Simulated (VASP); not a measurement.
Hg3S: single point with r2SCAN

The system is Hg3S.

```xyz
4
Lattice="5.8272 0.0000 0.0000 -2.9136 5.0465 0.0000 0.0000 0.0000 4.8436" Properties=species:S:1:pos:R:3 pbc="T T T"
Hg    0.0000    0.0000    2.4218
Hg    0.0000    3.3643    0.0000
Hg    2.9136    1.6822    0.0000
S     0.0000    0.0000    0.0000
```

| Item | Value |
| --- | --- |
| Program | VASP 6.6.1 |
| Task | single point |
| Functional | r2SCAN |
| Potentials or basis | VASP PAW PBE potentials, release 64 (Hg, S) |
| Cutoff | 550 eV |
| k mesh | 12 × 12 × 10 |
| Occupations | gaussian, width 0.1 eV |
| Spin | no spin polarisation |
| Dipole correction | no |
| Further INCAR settings | ALGO = Normal; EDIFF = 1e-06; NBANDS = 29 |

The pressure is 0.1 GPa and the band gap on the k mesh is zero (bands 21 and 22 overlap by 1.01 eV).

Stress tensor (GPa, compression positive):
```
0.06 0.00 0.00
0.00 0.06 0.00
0.00 0.00 0.33
```

Levels at points of the mesh, in eV from the Fermi level:
```
           k point  band 18  band 19  band 20  band 21  band 22  band 23  band 24  band 25
(0.00, 0.00, 0.00)    -3.66    -1.92    -1.92    -1.22     0.06     3.10     3.10     4.50
(0.50, 0.00, 0.00)    -3.55    -2.49    -2.01    -1.22    -0.08     3.89     4.83     4.95
(0.00, 0.00, 0.50)    -3.36    -1.14    -1.14     0.42     2.16     3.53     3.53     3.87
(0.50, 0.00, 0.50)    -3.43    -1.62    -1.59     0.38     1.00     3.47     3.56     4.93
```

Run time: 35 min on 1 thread of Intel(R) Xeon(R) Platinum 8375C CPU @ 2.90GHz (Ice Lake), with other jobs on the host, peak memory 0.62 GiB.

Caveat: the PAW data sets were made with another functional, which shifts forces and pressure a little; spin-orbit coupling is left out, which moves the levels of the heavy elements.
